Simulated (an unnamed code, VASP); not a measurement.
Two plane-wave programs on Hf7GeO15

```
Hf Ge O
1.0
     0.00000    5.06970    5.10173
     5.29432    0.00000    5.10173
     5.29432    5.06970    0.00000
Hf Ge O
7 1 15
Direct
  0.25942 0.01119 0.01412
  0.27213 0.47887 0.99439
  0.79889 0.97956 0.48972
  0.20226 0.05035 0.49527
  0.72859 0.52091 0.00290
  0.24466 0.49751 0.46717
  0.76511 0.99471 0.97653
  0.67388 0.52187 0.52693
  0.02987 0.30516 0.07061
  0.72419 0.65854 0.19428
  0.38261 0.42548 0.69509
  0.89753 0.94490 0.18666
  0.13544 0.38556 0.33671
  0.60650 0.90186 0.83101
  0.35081 0.65861 0.10371
  0.85123 0.17332 0.58994
  0.15114 0.85574 0.39889
  0.63435 0.35246 0.91212
  0.41342 0.08080 0.15362
  0.91087 0.60293 0.66133
  0.20905 0.13801 0.71557
  0.09639 0.79389 0.82244
  0.57541 0.27500 0.35402
```

Alike in both runs: functional PBE; k mesh 1 × 1 × 1; occupations fermi-dirac, width 0.01 eV; no spin polarisation.

The unnamed code relaxed the structure, and its values are those at the end. VASP's run is a single point on that final structure, the one shown.

|  | VASP | unnamed code |
| --- | --- | --- |
| version | VASP 6.6.1 | unnamed code |
| potentials or method | VASP PAW PBE potentials, release 64 (Hf_pv, Ge_d, O), cutoff 520 eV | plane-wave PAW DFT |
| valence electrons in the cell | 174 | 286 |

The unnamed code gave:

* rms of the force components (eV/Å): 0.007

Task: Which values does VASP return?

Result: rms of the force components (eV/Å): 0.051.

The functional is the same, so the differences come from potentials, cutoffs and numerics. VASP's potentials hold 174 valence electrons a cell and the unnamed code's 286, so a difference there can come from the potentials and not from the codes.

Spin-orbit coupling is off throughout.

Time and hardware:

|  | unnamed code | VASP |
| --- | --- | --- |
| wall time | 4.4 s | not given |
| run on | 8 threads | 1 core |
| processor | Intel Xeon 6975P-C (Granite Rapids) | Intel Xeon 6975P-C (Granite Rapids) |
| launch command | `dft run input.yaml --threads 8 --pin off --max-ram 18841MiB --backend cpu --events-out ev --progress --plain --runs-dir out` | `mpirun -np 1 vasp_gam > vasp.out` |

Each run was timed once on a shared host, so it is rough. The unnamed code's time covers its whole relaxation, of 10 steps. The unnamed code was a development build.
